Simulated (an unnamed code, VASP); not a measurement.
# LiTaO3 in VASP and in the unnamed code

```
Li Ta O
1.0
     2.56992    1.48374    4.59162
    -2.56992    1.48374    4.59162
     0.00000   -2.96749    4.59162
Li Ta O
2 2 6
Direct
  0.27955 0.27955 0.27955
  0.77955 0.77955 0.77955
  0.99592 0.99592 0.99592
  0.49592 0.49592 0.49592
  0.11418 0.36085 0.72131
  0.72131 0.11418 0.36085
  0.36085 0.72131 0.11418
  0.22131 0.86085 0.61418
  0.86085 0.61418 0.22131
  0.61418 0.22131 0.86085
```

Alike in both runs: functional PBEsol; k mesh 6 × 6 × 6; occupations gaussian, width 0.1 eV; no spin polarisation.

The unnamed code relaxed the structure, and its values are those at the end. VASP's run is a single point on that final structure, the one shown.

|  | VASP | unnamed code |
| --- | --- | --- |
| version | VASP 6.6.1 | unnamed code |
| potentials or method | VASP PAW PBE potentials, release 64 (Li_sv, Ta_pv, O) | scalar-relativistic, plane waves, PAW |
| plane-wave cutoff (eV) | 750 | 420 |
| valence electrons in the cell | 64 | 68 |

|  | VASP | unnamed code | unnamed code less VASP |
| --- | --- | --- | --- |
| gap on the k mesh at the Fermi level (eV) | 3.77 | 3.80 | +0.036 |
| least direct gap on the mesh (eV) | 3.79 | 3.82 | +0.035 |
| pressure (GPa) | 0.7 | 0.1 | -0.66 |
| rms of the force components (eV/Å) | 0.046 | 0.007 | -0.0390 |

VASP's potentials were made for PBE, not for PBEsol. VASP's potentials hold 64 valence electrons a cell and the unnamed code's 68, so a difference there can come from the potentials and not from the codes.

Neither program's run includes spin-orbit coupling.

Time and hardware:

|  | VASP | unnamed code |
| --- | --- | --- |
| wall time | not given | 111 s |
| run on | 1 core | 2 threads |
| processor | virtual AMD Turin | Intel Xeon at 2.5 GHz (Skylake/Cascade Lake) |
| launch command | `mpirun -np 1 vasp_std > vasp.out` | `dft run input.yaml --threads 2 --pin off --max-ram 5120MiB --backend cpu --events-out ev --progress --plain --runs-dir out` |

Each run was timed once on a host shared with other jobs, which can slow it. The unnamed code's time covers its whole relaxation, of 7 steps. The unnamed code was a development build.
